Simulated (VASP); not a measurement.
# La2SnO5 (F-43m) in VASP: single point with PBE

Aim: the single point of La2SnO5 with PBE.

All numbers are computed with VASP 6.6.1; they aren't measurements. Logs are shortened: lines on timing, memory, paths and dates and some standing lists are left out, and cuts for length are marked.

### 1 The cell of the first run

It takes space group F-43m (No. 216, cubic). Conventional cell: a = 9.441 Å, b = 9.441 Å, c = 9.441 Å, α = 90.00°, β = 90.00°, γ = 90.00°. La (site symmetry -43m) has 4 O at 2.18 Å within 2.9 Å. La (site symmetry -43m) has 16 O at 3.89 to 4.09 Å and 4 Sn at 4.09 Å and 6 La at 4.72 Å within 5.1 Å. Within 2.5 Å of Sn (site symmetry -43m) lie 4 O at 1.91 Å. Within 2.5 Å of O (site symmetry 3m) lie 1 Sn at 1.91 Å and 1 La at 2.18 Å. Within 5.2 Å of O (site symmetry -43m) lie 12 O at 3.94 Å and 8 La at 4.09 Å and 6 Sn at 4.72 Å.

The cell was generated, and may not be a known phase.

### 2 Single point, PBE

INCAR reads:

```
PREC = Accurate ; ENCUT = 600
EDIFF = 1E-6 ; ISMEAR = 0
SIGMA = 0.15 ; LREAL = False
LASPH = True ; NELM = 200
ALGO = Normal ; ISIF = 2
LWAVE = False ; LCHARG = False
GGA = PE ; NBANDS = 43
GGA_COMPAT = False ; LMAXMIX = 6
```

KPOINTS reads:

```
Automatic mesh
0
Gamma
  3 3 3
```

POSCAR reads:

```
La2SnO5
1.0
    0.0000000000      4.7203279553      4.7203279553
    4.7203279553      0.0000000000      4.7203279553
    4.7203279553      4.7203279553      0.0000000000
La Sn O
2 1 5
Direct
    0.7500000000      0.7500000000      0.7500000000
    0.2500000000      0.2500000000      0.2500000000
    0.5000000000      0.5000000000      0.5000000000
    0.6167208489      0.6167208489      0.6167208489
    0.6167208489      0.6167208489      0.1498374533
    0.6167208489      0.1498374533      0.6167208489
    0.1498374533      0.6167208489      0.6167208489
    0.0000000000      0.0000000000      0.0000000000
```

Potentials or basis: VASP PAW PBE potentials, release 64 (La, Sn_d, O).

Launch:

```
> cat potpaw_PBE.64/La/POTCAR potpaw_PBE.64/Sn_d/POTCAR potpaw_PBE.64/O/POTCAR > POTCAR
> mpirun -np 1 vasp_std > vasp.out
```

OUTCAR:

```text
PREC = Accurate
   ENCUT = 600
   EDIFF = 1E-6
   ISMEAR = 0
   LREAL = False
   LASPH = True
   NELM = 200
   ISIF = 2
   GGA = PE

 ion  position               nearest neighbor table
   1  0.750  0.750  0.750-   4 2.18   5 2.18   6 2.18   7 2.18
   2  0.250  0.250  0.250-
   3  0.500  0.500  0.500-   5 1.91   6 1.91   7 1.91   4 1.91
   4  0.617  0.617  0.617-   3 1.91   1 2.18
   5  0.617  0.617  0.150-   3 1.91   1 2.18
   6  0.617  0.150  0.617-   3 1.91   1 2.18
   7  0.150  0.617  0.617-   3 1.91   1 2.18
   8  0.000  0.000  0.000-

  LATTYP: Found a face centered cubic cell.
 ALAT       =     9.4406559106

  Lattice vectors:

 A1 = (   0.0000000000,   4.7203279553,   4.7203279553)
 A2 = (   4.7203279553,   0.0000000000,   4.7203279553)
 A3 = (   4.7203279553,   4.7203279553,   0.0000000000)

Analysis of symmetry for initial positions (statically):
=====================================================================
 Subroutine PRICEL returns:
 Original cell was already a primitive cell.

 Routine SETGRP: Setting up the symmetry group for a
 face centered cubic supercell.

 Subroutine GETGRP returns: Found 24 space group operations
 (whereof 24 operations were pure point group operations)
 out of a pool of 48 trial point group operations.

The static configuration has the point symmetry T_d .

Analysis of symmetry for dynamics (positions and initial velocities):
=====================================================================
 Subroutine PRICEL returns:
 Original cell was already a primitive cell.

 Routine SETGRP: Setting up the symmetry group for a
 face centered cubic supercell.

 Subroutine GETGRP returns: Found 24 space group operations
 (whereof 24 operations were pure point group operations)
 out of a pool of 48 trial point group operations.

The dynamic configuration has the point symmetry T_d .

 Subroutine INISYM returns: Found 24 space group operations
 (whereof 24 operations are pure point group operations),
 and found     1 'primitive' translations

----------------------------------------------------------------------------------------

                                     Primitive cell

  volume of cell :     210.3519

  direct lattice vectors                    reciprocal lattice vectors
     0.000000000  4.720327955  4.720327955    -0.105924844  0.105924844  0.105924844
     4.720327955  0.000000000  4.720327955     0.105924844 -0.105924844  0.105924844
     4.720327955  4.720327955  0.000000000     0.105924844  0.105924844 -0.105924844

  length of vectors
     6.675551813  6.675551813  6.675551813     0.183467211  0.183467211  0.183467211

  position of ions in fractional coordinates (direct lattice)
     0.750000000  0.750000000  0.750000000
     0.250000000  0.250000000  0.250000000
     0.500000000  0.500000000  0.500000000
     0.616720849  0.616720849  0.616720849
     0.616720849  0.616720849  0.149837453
     0.616720849  0.149837453  0.616720849
     0.149837453  0.616720849  0.616720849
     0.000000000  0.000000000  0.000000000

  ion indices of the primitive-cell ions
   primitive index   ion index
                 1           1
                 2           2
                 3           3
                 4           4
                 5           5
                 6           6
                 7           7
                 8           8

----------------------------------------------------------------------------------------

 KPOINTS: Automatic mesh

Automatic generation of k-mesh.
 Grid dimensions read from file:
 generate k-points for:    3    3    3

 Generating k-lattice:

  Cartesian coordinates                     Fractional coordinates (reciprocal lattice)
    -0.035308281  0.035308281  0.035308281     0.333333333  0.000000000  0.000000000
     0.035308281 -0.035308281  0.035308281     0.000000000  0.333333333  0.000000000
     0.035308281  0.035308281 -0.035308281     0.000000000  0.000000000  0.333333333

  Length of vectors
     0.061155737  0.061155737  0.061155737

  Shift w.r.t. Gamma in fractional coordinates (k-lattice)
     0.000000000  0.000000000  0.000000000

 Subroutine IBZKPT returns following result:
 ===========================================

 Found      4 irreducible k-points:

 Following reciprocal coordinates:
            Coordinates               Weight
  0.000000  0.000000  0.000000      1.000000
  0.333333  0.000000  0.000000      8.000000
  0.333333  0.333333  0.000000      6.000000
 -0.333333  0.333333  0.000000     12.000000
   k-points           NKPTS =      4   k-points in BZ     NKDIM =      4   number of bands    NBANDS=     43
   number of dos      NEDOS =    301   number of ions     NIONS =      8
   total plane-waves  NPLWV = 157464
   dimension x,y,z NGX =    54 NGY =   54 NGZ =   54
   dimension x,y,z NGXF=   108 NGYF=  108 NGZF=  108
   ions per type =               2   1   5
   NGX,Y,Z   is equivalent  to a cutoff of  13.45, 13.45, 13.45 a.u.
   NGXF,Y,Z  is equivalent  to a cutoff of  26.90, 26.90, 26.90 a.u.
 SYSTEM =  unknown system
   PREC   = accura    normal or accurate (medium, high low for compatibility)
   ISTART =      0    job   : 0-new  1-cont  2-samecut
   ICHARG =      2    charge: 1-file 2-atom 10-const
   ISPIN  =      1    spin polarized calculation?
   LNONCOLLINEAR =      F non collinear calculations
   LSORBIT =      F    spin-orbit coupling
   LASPH  =      T    aspherical Exc in radial PAW
   ENCUT  =  600.0 eV  44.10 Ry    6.64 a.u.  13.33 13.33 13.33*2*pi/ulx,y,z
   NELM   =    200;   NELMIN=  2; NELMDL= -5     # of ELM steps
   EDIFF  = 0.1E-05   stopping-criterion for ELM
   LREAL  =      F    real-space projection
   EDIFFG = 0.1E-04   stopping-criterion for IOM
   NSW    =      0    number of steps for IOM
   IBRION =     -1    ionic relax: 0-MD 1-quasi-New 2-CG
   NFREE  =      0    steps in history (QN), initial steepest desc. (CG)
   ISIF   =      2    stress and relaxation
   ISYM   =      2    0-nonsym 1-usesym 2-fastsym
   POTIM  = 0.5000    time-step for ionic-motion
   TEBEG  =    0.0;   TEEND  =   0.0 temperature during run
   PSTRESS=    0.0 pullay stress
   NELECT =      66.0000    total number of electrons
   NUPDOWN=      -1.0000    fix difference up-down
   EMIN   =  10.00;   EMAX   =-10.00  energy-range for DOS
   EFERMI =   0.00;   METHOD = LEGACY
   ISMEAR =     0;   SIGMA  =   0.15  broadening in eV -4-tet -1-fermi 0-gaus
   EFERMI_NEDOS =   21; number of points for ismear=-14 and -15
   IALGO  =     38    algorithm
   IMIX   =      4    mixing-type and parameters
     AMIX     =   0.40;   BMIX     =  1.00
     AMIX_MAG =   1.60;   BMIX_MAG =  1.00
  volume/ion in A,a.u.               =      26.29       177.44
  Fermi-wavevector in a.u.,A,eV,Ry     =   1.112433  2.102194 16.837316  1.237508
  Thomas-Fermi vector in A             =   2.249007
   LORBIT       =      0    0 simple, 1 ext, 2 COOP (PROOUT), +10 PAW based schemes
   GGA     = PE    functional components
   LHFCALC =     F    Hartree Fock is set to
   AEXX    =    0.0000 exact exchange contribution
   IVDW    =     0    specifies the selected vdW correction
   LEPSILON=     F    determine dielectric tensor
   LRPA    =     F    only Hartree local field effects (RPA)
 non-spin polarized calculation
 Gauss-broadening in eV      SIGMA  =   0.15
  energy-cutoff  :      600.00
  volume of cell :      210.35
 maximum number of plane-waves:      7036
 NGX is ok and might be reduce to    54

 number of electron      65.9999996 magnetization

 Free energy of the ion-electron system (eV)
  ---------------------------------------------------
  ext. energy  EPLUGINS =         0.00000000
  ---------------------------------------------------
  free energy    TOTEN  =       -48.88371059 eV

  energy without entropy =      -48.79131841  energy(sigma->0) =      -48.83751450

 E-fermi :   2.6634     XC(G=0):  -7.8284

 val. band max:        2.4996010038   @ k =  -0.3333   0.3333   0.0000
 cond. band min:       2.8632030646   @ k =   0.0000   0.0000   0.0000
 fundamental gap:      0.3636020608
 Fermi energy:         2.6633690217

 k-point     1 :       0.0000    0.0000    0.0000
  band No.  band energies     occupation
      1     -32.4342      2.00000
      2     -27.9146      2.00000
      3     -18.9424      2.00000
      4     -18.9424      2.00000
      5     -18.9424      2.00000
      6     -18.2349      2.00000
[... 35 lines left out ...]
     42       3.8492      0.00000
     43       3.8492      0.00000

 k-point     2 :       0.3333    0.0000    0.0000
  band No.  band energies     occupation
      1     -32.4342      2.00000
      2     -27.9145      2.00000
      3     -18.9418      2.00000
      4     -18.9418      2.00000
      5     -18.9180      2.00000
      6     -18.2349      2.00000
[... 35 lines left out ...]
     42       3.7812      0.00000
     43       3.8547      0.00000

 k-point     3 :       0.3333    0.3333    0.0000
  band No.  band energies     occupation
      1     -32.4342      2.00000
      2     -27.9144      2.00000
      3     -18.9412      2.00000
      4     -18.9412      2.00000
      5     -18.9104      2.00000
      6     -18.2349      2.00000
[... 35 lines left out ...]
     42       3.7077      0.00000
     43       3.7846      0.00000

 k-point     4 :      -0.3333    0.3333    0.0000
  band No.  band energies     occupation
      1     -32.4342      2.00000
      2     -27.9143      2.00000
      3     -18.9412      2.00000
      4     -18.9408      2.00000
      5     -18.9019      2.00000
      6     -18.2349      2.00000
[... 35 lines left out ...]
     42       3.5777      0.00000
     43       3.6363      0.00000

------------------------ aborting loop because EDIFF is reached ----------------------------------------

  FORCE on cell =-STRESS in cart. coord.  units (eV):
  Direction    XX          YY          ZZ          XY          YZ          ZX
  --------------------------------------------------------------------------------------
  -------------------------------------------------------------------------------------
  Total        0.7737496      0.7737496      0.7737496     -0.0000000     -0.0000000     -0.0000000
  in kB        5.8933810      5.8933810      5.8933810     -0.0000000     -0.0000000     -0.0000000
  external PRESSURE =       5.8933810 kB  Pullay stress =       0.0000000 kB

 VOLUME and BASIS-vectors are now :
 -----------------------------------------------------------------------------
  energy-cutoff  :      600.00
  volume of cell :      210.35
      direct lattice vectors                 reciprocal lattice vectors
     0.000000000  4.720327955  4.720327955    -0.105924844  0.105924844  0.105924844
     4.720327955  0.000000000  4.720327955     0.105924844 -0.105924844  0.105924844
     4.720327955  4.720327955  0.000000000     0.105924844  0.105924844 -0.105924844

 POSITION                                       TOTAL-FORCE (eV/Angst)
 -----------------------------------------------------------------------------------
      7.08049      7.08049      7.08049        -0.000000     -0.000000      0.000000
      2.36016      2.36016      2.36016        -0.000000     -0.000000      0.000000
      4.72033      4.72033      4.72033        -0.000000     -0.000000      0.000000
      5.82225      5.82225      5.82225         0.060644      0.060644      0.060644
      3.61841      3.61841      5.82225        -0.060644     -0.060644      0.060644
      3.61841      5.82225      3.61841        -0.060644      0.060644     -0.060644
      5.82225      3.61841      3.61841         0.060644     -0.060644     -0.060644
      0.00000      0.00000      0.00000        -0.000000     -0.000000      0.000000
 -----------------------------------------------------------------------------------
    total drift:                                0.000000      0.000000      0.000000

  FREE ENERGIE OF THE ION-ELECTRON SYSTEM (eV)
  ---------------------------------------------------
  free  energy   TOTEN  =       -48.8837105864 eV

  energy  without entropy=      -48.7913184116  energy(sigma->0) =      -48.83751450
```

Wall time 3.7 min (1 thread of Intel Xeon (Emerald Rapids), shared host); peak memory 0.42 GiB.

What came out:

```
Free energy            : -48.8837 eV
Pressure               : 0.6 GPa
Largest force          : 0.105 eV/Å
Band gap on the k mesh : 0.36 eV (least direct gap 0.39 eV)
```

Forces in eV/Å, atoms in the order of the input:
```
La   0.000  0.000  0.000
La   0.000  0.000  0.000
Sn   0.000  0.000  0.000
O    0.061  0.061  0.061
O   -0.061 -0.061  0.061
O   -0.061  0.061 -0.061
O    0.061 -0.061 -0.061
O    0.000  0.000  0.000
```

Caveat: semilocal functionals underestimate gaps, and a narrow one can read as zero; spin-orbit coupling is left out, which moves the levels of the heavy elements; an odd mesh through Γ misses points on the zone boundary, where band edges can lie.
